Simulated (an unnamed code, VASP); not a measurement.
One calculation of AlAs, two programs

The input INCAR:

```
ALGO = Normal
EDIFF = 1E-7
EDIFFG = -0.002
ENCUT = 450
GGA = PS
GGA_COMPAT = F
IBRION = 2
ISIF = 2
ISMEAR = 0
LASPH = T
LCHARG = F
LREAL = F
LWAVE = F
NELM = 120
NELMIN = 4
NSW = 60
PREC = Accurate
SIGMA = 0.02
```

File KPOINTS:

```
k-points
0
Gamma
  8 8 8
```

File POSCAR:

```
AlAs
1.0
   -0.0148955200      2.8237222191      2.8507502496
    2.8237222191     -0.0148955200      2.8507502496
    2.8088266992      2.8088266992      0.0000000000
Al As
1 1
Direct
   -0.0008856226     -0.0008856226      0.0008856226
    0.2508856226      0.2508856226      0.2491143774
```

Input for the unnamed code:

```yaml
crystal:
  lattice:
    - [-0.01489552, 2.8237222191, 2.8507502496]
    - [2.8237222191, -0.01489552, 2.8507502496]
    - [2.8088266992, 2.8088266992, 0.0]
  atoms:
    - { symbol: Al, position: [-0.0008856226, -0.0008856226, 0.0008856226] }
    - { symbol: As, position: [0.2508856226, 0.2508856226, 0.2491143774] }
basis:
  ecutwfc: 420
kpoints:
  mp_grid: { grid: [8, 8, 8] }
hamiltonian:
  xc: pbesol
  pseudopotentials: { kind: paw, paw: { folder: soft_1 } }
scf:
  occupations: { method: gaussian, width: 0.02 }
output:
  forces: true
  stress: true
  eigenvalues: true
relax:
  adjacent_minimum: "off"
  f_tol: 0.002
  max_steps: 40
```

Change from the starting cell: strained cell.

Alike in both runs: task relaxation of the atoms; functional PBEsol; k mesh 8 × 8 × 8; occupations gaussian, width 0.02 eV; no spin polarisation.

|  | VASP | unnamed code |
| --- | --- | --- |
| version | VASP 6.6.1 | unnamed code |
| potentials or method | VASP PAW PBE potentials, release 64 (Al, As) | scalar-relativistic, plane waves, PAW |
| plane-wave cutoff (eV) | 450 | 420 |
| valence electrons in the cell | 8 | 18 |

```csv
,VASP,unnamed code,unnamed code less VASP
"gap on the k mesh at the Fermi level, each at its own relaxed structure (eV)",1.24,1.26,+0.012
```

VASP's potentials were made for PBE, not for PBEsol, and the unnamed code warns of the same on its side. VASP's potentials hold 8 valence electrons a cell and the unnamed code's 18, so a difference there can come from the potentials and not from the codes. The unnamed code's warnings: stress scf threshold loose.

Time and hardware:

- unnamed code: 3.1 s of wall time on 4 threads of an Intel Xeon Platinum 8375C (Ice Lake), started by `dft run input.yaml --threads 4 --pin off --max-ram 10240MiB --backend cpu --events-out ev --progress --plain --runs-dir out`.

Each time is that of a single run on a shared host, so it is rough. The unnamed code's time covers its whole relaxation, of 2 steps. The unnamed code was a development build. These times show the scale of the cost.
